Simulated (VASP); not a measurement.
Write the native input for VASP 6.6.1 that does the following.

```
Task                   : single point
Functional             : LDA
Potentials or basis    : VASP PAW LDA potentials, release 64 (Pb_d)
Cutoff                 : 520 eV
k mesh                 : 13 × 13 × 13
Occupations            : fermi-dirac, width 0.05 eV
Spin                   : no spin polarisation
Dipole correction      : no
Further INCAR settings : ALGO = Normal; EDIFF = 1e-07; NBANDS = 13
```

The structure of Pb lies in POSCAR:

```
Pb
1.0
   -1.9979355458      1.9979355458      1.9979355458
    1.9979355458     -1.9979355458      1.9979355458
    1.9979355458      1.9979355458     -1.9979355458
Pb
1
Direct
    0.0000000000      0.0000000000      0.0000000000
```

The input as run:

INCAR

```
SYSTEM = Pb
PREC     = Accurate       ! precision mode
ENCUT    = 520            ! plane-wave cutoff, eV
EDIFF    = 1E-7           ! SCF threshold, eV
ISMEAR   = -1             ! smearing method
SIGMA    = 0.05           ! smearing width, eV
LREAL    = .FALSE.        ! projectors in reciprocal space
LASPH    = .TRUE.         ! aspherical terms in the spheres
NELM     = 60             ! most SCF steps
ALGO     = Normal         ! electronic algorithm
ISIF     = 2              ! what is computed and relaxed
LWAVE    = .FALSE.        ! write WAVECAR
LCHARG   = .FALSE.        ! write CHGCAR
NBANDS   = 13             ! bands
```

KPOINTS

```
Automatic mesh
0
G
  13 13 13
  0 0 0
```

Potentials or basis: VASP PAW LDA potentials, release 64 (Pb_d).

Launch:

```sh
$ cat potpaw_LDA.64/Pb_d/POTCAR > POTCAR
$ mpirun -np 1 vasp_std > vasp.out
```

It gave:

```json
{
 "Pressure": "-4.0 GPa",
 "Band gap on the k mesh": "zero (band 7 reaches 13.57 eV, above the bottom of band 8 at 4.65 eV)"
}
```

Caveat: spin-orbit coupling is left out, which moves the levels of the heavy elements.

It took 11 s on 1 thread of Intel(R) Xeon(R) 6975P-C (Granite Rapids), on a shared host, peak memory 0.16 GiB.
